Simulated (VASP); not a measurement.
# CdTe in VASP: relaxation of the atoms with PBE+D3(BJ)

Aim: the relaxation of the atoms of CdTe with PBE+D3(BJ).

All numbers are computed with VASP 6.6.1; they aren't measurements. Logs are shortened: lines on timing, memory, paths and dates and some standing lists are left out, and cuts for length are marked.

### 1 The cell of the first run

The cell holds a slab with vacuum, 4 atoms: a = 4.680 Å, b = 4.680 Å, c = 18.560 Å, α = 90.00°, β = 90.00°, γ = 120.00°.

### 2 Relaxation of the atoms, PBE+D3(BJ) (layers slid over each other)

INCAR

```
ALGO = Normal
DIPOL = 0.5 0.5 0.348
EDIFF = 1E-7
EDIFFG = -0.003
ENCUT = 450
GGA = PE
GGA_COMPAT = F
IBRION = 2
IDIPOL = 3
ISIF = 2
ISMEAR = 0
IVDW = 12
LASPH = T
LCHARG = F
LDIPOL = T
LREAL = F
LWAVE = F
NELM = 120
NELMDL = -8
NELMIN = 4
NSW = 40
PREC = Accurate
SIGMA = 0.05
```

KPOINTS

```
k-points
0
Gamma
  6 6 1
```

POSCAR

```
CdTe
1.0
    4.6795477151      0.0000000000      0.0000000000
   -2.3397738575      4.0526071995      0.0000000000
    0.0000000000      0.0000000000     18.5598975705
Cd Te
2 2
Selective dynamics
Direct
    0.3333333333      0.6666666667      0.2921269779  F F T
    0.7777777778      1.2222222222      0.4046710556  F F T
    0.6666666667      0.3333333333      0.2424582346  F F F
    0.4444444444      1.5555555556      0.4543417290  F F T
```

Potentials or basis: VASP PAW PBE potentials, release 64 (Cd, Te).

Command:

```bash
$ cat potpaw_PBE.64/Cd/POTCAR potpaw_PBE.64/Te/POTCAR > POTCAR
$ mpirun -np 1 vasp_std > vasp.out
```

OUTCAR:

```text
EDIFF = 1E-7
   EDIFFG = -0.003
   ENCUT = 450
   GGA = PE
   IBRION = 2
   ISIF = 2
   ISMEAR = 0
   IVDW = 12
   LASPH = T
   LREAL = F
   NELM = 120
   NELMDL = -8
   NELMIN = 4
   NSW = 40
   PREC = Accurate
 IVDW          = 12

 ion  position               nearest neighbor table
   1  0.333  0.667  0.292-   3 2.85   3 2.85   3 2.85   4 3.14   2 3.17   2 3.17
   2  0.778  0.222  0.405-   4 2.85   4 2.85   4 2.85   3 3.14   1 3.17   1 3.17
   3  0.667  0.333  0.242-   1 2.85   1 2.85   1 2.85   2 3.14
   4  0.444  0.556  0.454-   2 2.85   2 2.85   2 2.85   1 3.14

  LATTYP: Found a hexagonal cell.
 ALAT       =     4.6795477151
 C/A-ratio  =     3.9661733784

  Lattice vectors:

 A1 = (   4.6795477151,   0.0000000000,   0.0000000000)
 A2 = (  -2.3397738575,   4.0526071995,   0.0000000000)
 A3 = (   0.0000000000,   0.0000000000,  18.5598975705)

Analysis of symmetry for initial positions (statically):
=====================================================================
 Subroutine PRICEL returns:
 Original cell was already a primitive cell.

 Routine SETGRP: Setting up the symmetry group for a
 hexagonal supercell.

 Subroutine GETGRP returns: Found  4 space group operations
 (whereof  2 operations were pure point group operations)
 out of a pool of 24 trial point group operations.

The static configuration has the point symmetry C_1h.
 The point group associated with its full space group is C_2h.

Analysis of symmetry for dynamics (positions and initial velocities):
=====================================================================
 Subroutine PRICEL returns:
 Original cell was already a primitive cell.

 Routine SETGRP: Setting up the symmetry group for a
 hexagonal supercell.

 Subroutine GETGRP returns: Found  4 space group operations
 (whereof  2 operations were pure point group operations)
 out of a pool of 24 trial point group operations.

The dynamic configuration has the point symmetry C_1h.
 The point group associated with its full space group is C_2h.

Analysis of constrained symmetry for selective dynamics:
=====================================================================
 Subroutine PRICEL returns:
 Original cell was already a primitive cell.

 Routine SETGRP: Setting up the symmetry group for a
 hexagonal supercell.

 Subroutine GETGRP returns: Found  2 space group operations
 (whereof  2 operations were pure point group operations)
 out of a pool of 24 trial point group operations.

The constrained configuration has the point symmetry C_1h.

 Subroutine INISYM returns: Found  2 space group operations
 (whereof  2 operations are pure point group operations),
 and found     1 'primitive' translations

----------------------------------------------------------------------------------------

                                     Primitive cell

  volume of cell :     351.9767

  direct lattice vectors                    reciprocal lattice vectors
     4.679547715  0.000000000  0.000000000     0.213695866  0.123377366  0.000000000
    -2.339773857  4.052607199  0.000000000     0.000000000  0.246754731  0.000000000
     0.000000000  0.000000000 18.559897570     0.000000000  0.000000000  0.053879608

  length of vectors
     4.679547715  4.679547715 18.559897570     0.246754731  0.246754731  0.053879608

  position of ions in fractional coordinates (direct lattice)
     0.333333333  0.666666667  0.292126978
     0.777777778  0.222222222  0.404671056
     0.666666667  0.333333333  0.242458235
     0.444444444  0.555555556  0.454341729

  ion indices of the primitive-cell ions
   primitive index   ion index
                 1           1
                 2           2
                 3           3
                 4           4

----------------------------------------------------------------------------------------

 KPOINTS: k-points

Automatic generation of k-mesh.
 Grid dimensions read from file:
 generate k-points for:    6    6    1

 Generating k-lattice:

  Cartesian coordinates                     Fractional coordinates (reciprocal lattice)
     0.035615978  0.020562894  0.000000000     0.166666667  0.000000000  0.000000000
     0.000000000  0.041125789  0.000000000     0.000000000  0.166666667  0.000000000
     0.000000000  0.000000000  0.053879608     0.000000000  0.000000000  1.000000000

  Length of vectors
     0.041125789  0.041125789  0.053879608

  Shift w.r.t. Gamma in fractional coordinates (k-lattice)
     0.000000000  0.000000000  0.000000000

 Subroutine IBZKPT returns following result:
 ===========================================

 Found     13 irreducible k-points:

 Following reciprocal coordinates:
            Coordinates               Weight
  0.000000  0.000000  0.000000      1.000000
  0.166667  0.000000  0.000000      4.000000
 -0.166667  0.166667  0.000000      2.000000
  0.333333 -0.000000  0.000000      4.000000
 -0.333333  0.333333  0.000000      2.000000
  0.500000  0.000000  0.000000      2.000000
  0.500000  0.500000  0.000000      1.000000
  0.166667  0.166667  0.000000      2.000000
 -0.166667  0.333333  0.000000      4.000000
  0.333333  0.166667  0.000000      4.000000
 -0.166667  0.500000  0.000000      4.000000
  0.500000  0.333333  0.000000      4.000000
  0.333333  0.333333  0.000000      2.000000
   k-points           NKPTS =     13   k-points in BZ     NKDIM =     13   number of bands    NBANDS=     22
   number of dos      NEDOS =    301   number of ions     NIONS =      4
   total plane-waves  NPLWV = 131072
   dimension x,y,z NGX =    32 NGY =   32 NGZ =  128
   dimension x,y,z NGXF=    64 NGYF=   64 NGZF=  256
   ions per type =               2   2
   NGX,Y,Z   is equivalent  to a cutoff of  11.37, 11.37, 11.47 a.u.
   NGXF,Y,Z  is equivalent  to a cutoff of  22.74, 22.74, 22.93 a.u.
 SYSTEM =  unknown system
   PREC   = accura    normal or accurate (medium, high low for compatibility)
   ISTART =      0    job   : 0-new  1-cont  2-samecut
   ICHARG =      2    charge: 1-file 2-atom 10-const
   ISPIN  =      1    spin polarized calculation?
   LNONCOLLINEAR =      F non collinear calculations
   LSORBIT =      F    spin-orbit coupling
   LASPH  =      T    aspherical Exc in radial PAW
   ENCUT  =  450.0 eV  33.07 Ry    5.75 a.u.   8.09  8.09 32.10*2*pi/ulx,y,z
   NELM   =    120;   NELMIN=  4; NELMDL= -8     # of ELM steps
   EDIFF  = 0.1E-06   stopping-criterion for ELM
   LREAL  =      F    real-space projection
   EDIFFG = -.3E-02   stopping-criterion for IOM
   NSW    =     40    number of steps for IOM
   IBRION =      2    ionic relax: 0-MD 1-quasi-New 2-CG
   NFREE  =      1    steps in history (QN), initial steepest desc. (CG)
   ISIF   =      2    stress and relaxation
   ISYM   =      2    0-nonsym 1-usesym 2-fastsym
   POTIM  = 0.5000    time-step for ionic-motion
   TEBEG  =    0.0;   TEEND  =   0.0 temperature during run
   PSTRESS=    0.0 pullay stress
   NELECT =      36.0000    total number of electrons
   NUPDOWN=      -1.0000    fix difference up-down
   EMIN   =  10.00;   EMAX   =-10.00  energy-range for DOS
   EFERMI =   0.00;   METHOD = LEGACY
   ISMEAR =     0;   SIGMA  =   0.05  broadening in eV -4-tet -1-fermi 0-gaus
   EFERMI_NEDOS =   21; number of points for ismear=-14 and -15
   IALGO  =     38    algorithm
   IMIX   =      4    mixing-type and parameters
     AMIX     =   0.40;   BMIX     =  1.00
     AMIX_MAG =   1.60;   BMIX_MAG =  1.00
  volume/ion in A,a.u.               =      87.99       593.81
  Fermi-wavevector in a.u.,A,eV,Ry     =   0.765604  1.446782  7.975053  0.586150
  Thomas-Fermi vector in A             =   1.865761
   LORBIT       =      0    0 simple, 1 ext, 2 COOP (PROOUT), +10 PAW based schemes
   GGA     = PE    functional components
   LHFCALC =     F    Hartree Fock is set to
   AEXX    =    0.0000 exact exchange contribution
   IVDW    =    12    specifies the selected vdW correction
   LEPSILON=     F    determine dielectric tensor
   LRPA    =     F    only Hartree local field effects (RPA)
 conjugate gradient relaxation of ions
 non-spin polarized calculation
 Gauss-broadening in eV      SIGMA  =   0.05
  energy-cutoff  :      450.00
  volume of cell :      351.98
 maximum number of plane-waves:      7670
   NGX = 17   NGY = 17   NGZ = 65

--------------------------------------- Ionic step        1  -------------------------------------------

 number of electron      36.0000008 magnetization

 Free energy of the ion-electron system (eV)
  ---------------------------------------------------
  ext. energy  EPLUGINS =         0.00000000
  ---------------------------------------------------
  free energy    TOTEN  =        -9.06258049 eV

  energy without entropy =       -9.06258049  energy(sigma->0) =       -9.06258049

------------------------ aborting loop because EDIFF is reached ----------------------------------------

 Edisp (eV)   -1.01721

 E8    (eV) :    -0.4794
[... 111 lines left out ...]
  FREE ENERGIE OF THE ION-ELECTRON SYSTEM (eV)
  ---------------------------------------------------
  free  energy   TOTEN  =       -10.0799390274 eV

  energy  without entropy=      -10.0799390274  energy(sigma->0) =      -10.07993903

[... ionic steps 4 to 8 ...]

--------------------------------------- Ionic step        9  -------------------------------------------

 number of electron      36.0000005 magnetization

------------------------ aborting loop because EDIFF is reached ----------------------------------------
[... 73 lines left out ...]
  FREE ENERGIE OF THE ION-ELECTRON SYSTEM (eV)
  ---------------------------------------------------
  free  energy   TOTEN  =       -10.0800072673 eV

  energy  without entropy=      -10.0800072673  energy(sigma->0) =      -10.08000727

 dipolmoment           0.000000      0.000000     -0.000008 electrons x Angstroem

--------------------------------------- Ionic step       11  -------------------------------------------

 number of electron      36.0000005 magnetization

 dipolmoment           0.000000      0.000000      0.000022 electrons x Angstroem

 Free energy of the ion-electron system (eV)
  ---------------------------------------------------
  ext. energy  EPLUGINS =         0.00000000
  ---------------------------------------------------
  free energy    TOTEN  =        -9.06132625 eV

  energy without entropy =       -9.06132625  energy(sigma->0) =       -9.06132625

 E-fermi :  -2.3305     XC(G=0):  -3.8736

 val. band max:       -2.5793191778   @ k =   0.0000   0.0000   0.0000
 cond. band min:      -1.2631831128   @ k =   0.0000   0.0000   0.0000
 fundamental gap:      1.3161360651
 Fermi energy:        -2.3305208154

 k-point     1 :       0.0000    0.0000    0.0000
  band No.  band energies     occupation
      1     -13.2305      2.00000
      2     -12.9547      2.00000
      3     -10.8444      2.00000
      4     -10.8010      2.00000
      5     -10.7851      2.00000
      6     -10.7818      2.00000
[... 314 lines left out ...]
     21       2.2613      0.00000
     22       3.0678      0.00000

------------------------ aborting loop because EDIFF is reached ----------------------------------------

 vacuum level on the upper side and lower side of the slab       (xc-potential included)        -0.056        -0.033

 Edisp (eV)   -1.01869

 E8    (eV) :    -0.4802

  FORCE on cell =-STRESS in cart. coord.  units (eV):
  Direction    XX          YY          ZZ          XY          YZ          ZX
  --------------------------------------------------------------------------------------
  -------------------------------------------------------------------------------------
  Total      -1.31879    -1.17824    -0.10086     0.12171     0.63555    -1.10081
  in kB      -6.00304    -5.36329    -0.45913     0.55404     2.89301    -5.01084
  external pressure =       -3.94 kB  Pullay stress =        0.00 kB
[... 19 lines left out ...]
  FREE ENERGIE OF THE ION-ELECTRON SYSTEM (eV)
  ---------------------------------------------------
  free  energy   TOTEN  =       -10.0800116819 eV

  energy  without entropy=      -10.0800116819  energy(sigma->0) =      -10.08001168

 reached required accuracy - stopping structural energy minimisation

 vacuum level on the upper side and lower side of the slab         2.903         2.924
```

It took 13 min on 1 thread of AMD EPYC 7R13, shared host; peak memory 0.4 GiB.

Results:

* Free energy: -10.0800 eV
* Energy gained by relaxing: 0.1 meV/atom
* Ionic steps: 11
* Band gap on the k mesh: 1.32 eV
* Dispersion energy per atom: -0.255 eV

Step by step:
```
step  energy change (eV)  largest force on free atoms (eV/Å)  pressure (GPa)
   1              0.0000                              0.0220           -0.41
   2              0.0000                              0.0202           -0.41
   3             -0.0002                              0.0145           -0.40
   4             -0.0002                              0.0116           -0.40
   5             -0.0002                              0.0065           -0.40
   6             -0.0002                              0.0067           -0.40
   7             -0.0002                              0.0037           -0.40
   8             -0.0002                              0.0056           -0.40
   9             -0.0002                              0.0049           -0.40
  10             -0.0002                              0.0035           -0.40
  11             -0.0002                              0.0005           -0.39
```

Final structure:
```xyz
4
Lattice="4.6795 0.0000 0.0000 -2.3398 4.0526 0.0000 0.0000 0.0000 18.5599" Properties=species:S:1:pos:R:3 pbc="T T T"
Cd    0.0000    2.7017    5.4276
Cd    3.1197    0.9006    7.4989
Te    2.3398    1.3509    4.5000
Te    0.7799    2.2514    8.4266
```

Caveat: the cell differs from its parent crystal (layers slid over each other); spin-orbit coupling is left out, which moves the levels of the heavy elements.
